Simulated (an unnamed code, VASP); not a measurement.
# Li2SiN3: VASP beside the unnamed code

File INCAR:

```
PREC = Accurate
ENCUT = 520
EDIFF = 1E-6
ISMEAR = 0
SIGMA = 0.1
LREAL = False
LASPH = True
NELM = 100
ALGO = Normal
ISIF = 2
LWAVE = False
LCHARG = True
GGA = PE
LELF = True
LVHAR = True
NBANDS = 22
```

Contents of KPOINTS:

```
regular mesh
0
Gamma
  6 6 6
```

POSCAR

```
Li2SiN3
1.0
    2.3601864400      1.3626542800      3.4470241600
   -2.3601864400      1.3626542800      3.4470241600
    0.0000000000     -2.7253085500      3.4470241600
Li Si N
2 1 3
Direct
    0.6276879900      0.6276879900      0.6276879900
    0.3723120100      0.3723120100      0.3723120100
    0.0000000000      0.0000000000      0.0000000000
    0.0000000000      0.5000000000      0.0000000000
    0.5000000000      0.0000000000      0.0000000000
    0.0000000000      0.0000000000      0.5000000000
```

Input for the unnamed code:

```yaml
crystal:
  lattice:
    - [2.36018644, 1.36265428, 3.44702416]
    - [-2.36018644, 1.36265428, 3.44702416]
    - [0.0, -2.72530855, 3.44702416]
  atoms:
    - { symbol: Li, position: [0.62768799, 0.62768799, 0.62768799] }
    - { symbol: Li, position: [0.37231201, 0.37231201, 0.37231201] }
    - { symbol: Si, position: [0.0, 0.0, 0.0] }
    - { symbol: "N", position: [0.0, 0.5, 0.0] }
    - { symbol: "N", position: [0.5, 0.0, 0.0] }
    - { symbol: "N", position: [0.0, 0.0, 0.5] }
basis:
  ecutwfc: 420
kpoints:
  mp_grid: { grid: [6, 6, 6] }
hamiltonian:
  xc: pbe
scf:
  occupations: { method: gaussian, width: 0.1 }
  lower_state_search: "off"
output:
  forces: true
  stress: true
  eigenvalues: true
```

Change from the starting cell: species swapped into the Sm2GeRu3 type (R-3m, No. 166).

Alike in both runs: task single point; functional PBE; k mesh 6 × 6 × 6; occupations gaussian, width 0.1 eV; no spin polarisation.

|  | VASP | unnamed code |
| --- | --- | --- |
| version | VASP 6.6.1 | unnamed code |
| potentials or method | VASP PAW PBE potentials, release 64 (Li_sv, Si, N) | scalar-relativistic, plane waves, PAW |
| plane-wave cutoff (eV) | 520 | 420 |
| valence electrons in the cell | 25 | 25 |

|  | VASP | unnamed code | unnamed code less VASP |
| --- | --- | --- | --- |
| gap on the k mesh at the Fermi level (eV) | none | none | - |
| rms of the force components (eV/Å) | 0.025 | 0.025 | +0.0001 |

Atom by atom the forces differ by 0.000 eV/Å (rms over components). A gap of «none» marks a metal or a gap that the smearing closes. With one functional, cell and mesh, what is left measures potentials, basis and numerics.

Noted on VASP's run: the cutoff is under 1.25 times that of the potentials, so the pressure is a little rough.

Cost of the runs:

- unnamed code: 5.7 s of wall time on 1 thread of an Intel Xeon at 2.5 GHz (Skylake/Cascade Lake), started by `dft run input.yaml --threads 1 --pin off --max-ram 2560MiB --backend cpu --events-out ev --progress --plain --runs-dir out`.

Each run was timed once on a shared host, so it is rough. A run may also have computed things that aren't shown. The unnamed code was a development build.
